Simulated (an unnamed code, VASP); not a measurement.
# Two plane-wave programs on Al2GaSb3

```
Al Ga Sb
1.0
     4.39966    0.00000    0.00000
    -2.19983    3.81022    0.00000
     0.00000    0.00000   10.77468
Al Ga Sb
2 1 3
Direct
  0.00000 0.00000 0.24987
  0.66667 0.33333 0.58385
  0.33333 0.66667 0.91646
  0.00000 0.00000 0.99975
  0.66667 0.33333 0.33331
  0.33333 0.66667 0.66674
```

Alike in both runs: task single point; functional PBE; k mesh 6 × 6 × 2; occupations gaussian, width 0.1 eV; no spin polarisation.

```csv
,VASP,unnamed code
version,VASP 6.6.1,unnamed code
potentials or method,"VASP PAW PBE potentials, release 64 (Al, Ga_d, Sb)","scalar-relativistic, plane waves, PAW"
plane-wave cutoff (eV),520,420
valence electrons in the cell,34,64
```

|  | VASP | unnamed code | unnamed code less VASP |
| --- | --- | --- | --- |
| gap on the k mesh at the Fermi level (eV) | 0.38 | 0.39 | +0.002 |
| least direct gap on the mesh (eV) | 0.38 | 0.39 | +0.002 |
| pressure (GPa) | 0.1 | 0.0 | -0.14 |
| traceless stress, the component that is largest in VASP (GPa) | -0.12 | -0.11 | +0.003 |

With one functional, cell and mesh, what is left measures potentials, basis and numerics. VASP's potentials hold 34 valence electrons a cell and the unnamed code's 64, so a difference there can come from the potentials and not from the codes.

Spin-orbit coupling is off throughout.

Time and hardware:

|  | VASP | unnamed code |
| --- | --- | --- |
| wall time | not given | 2.1 s |
| run on | 1 core | 4 threads |
| processor | Intel Xeon Platinum 8488C (Sapphire Rapids) | Arm Neoverse V2 |
| launch command | `mpirun -np 1 vasp_std > vasp.out` | `dft run input.yaml --threads 4 --pin off --max-ram 8192MiB --backend cpu --events-out ev --progress --plain --runs-dir out` |

Each time is that of a single run on a shared host, so it is rough. A time includes anything else that the run computed. The unnamed code was a development build. These times show the scale of the cost.
